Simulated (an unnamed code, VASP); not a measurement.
One calculation of NaCa3Hg, two programs

```
Na Ca Hg
1.0
     4.98174    0.00000    0.00000
     0.00000    4.98174    0.00000
     0.00000    0.00000    4.98174
Na Ca Hg
1 3 1
Direct
  0.00000 0.00000 0.00000
  0.00000 0.50000 0.50000
  0.50000 0.00000 0.50000
  0.50000 0.50000 0.00000
  0.50000 0.50000 0.50000
```

Alike in both runs: task relaxation of cell and atoms; functional PBE; k mesh 4 × 4 × 4; occupations gaussian, width 0.1 eV; no spin polarisation.

```csv
,VASP,unnamed code
version,VASP 6.6.1,unnamed code
potentials or method,"VASP PAW PBE potentials, release 64 (Na_pv, Ca_sv, Hg), cutoff 600 eV","scalar-relativistic, plane waves, PAW"
valence electrons in the cell,49,59
```

|  | VASP | unnamed code | unnamed code less VASP |
| --- | --- | --- | --- |
| gap on the k mesh at the Fermi level, each at its own relaxed structure (eV) | none | none | - |
| relaxed volume (Å³/atom) | 42.83 | 42.58 | -0.242 |
| relaxed length of the cell vector where the two differ most in proportion (Å) | 5.983 | 5.971 | -0.0113 |

A gap of «none» marks a metal or a gap that the smearing closes. VASP's potentials hold 49 valence electrons a cell and the unnamed code's 59, so a difference there can come from the potentials and not from the codes.

Spin-orbit coupling is off throughout. Noted on VASP's run: the volume moved by over 15 %.

Time and hardware:

|  | VASP | unnamed code |
| --- | --- | --- |
| wall time | not given | 32 s |
| run on | 1 core | 1 thread |
| processor | AMD EPYC 7R13 (Zen 3) | Arm Neoverse V2 |
| launch command | `mpirun -np 1 vasp_std > vasp.out` | `dft run input.yaml --threads 1 --pin off --max-ram 2560MiB --backend cpu --events-out ev --progress --plain --runs-dir out` |

Each run was timed once on a host shared with other jobs, which can slow it. The unnamed code's time covers its whole relaxation, of 9 steps. The unnamed code was a development build.
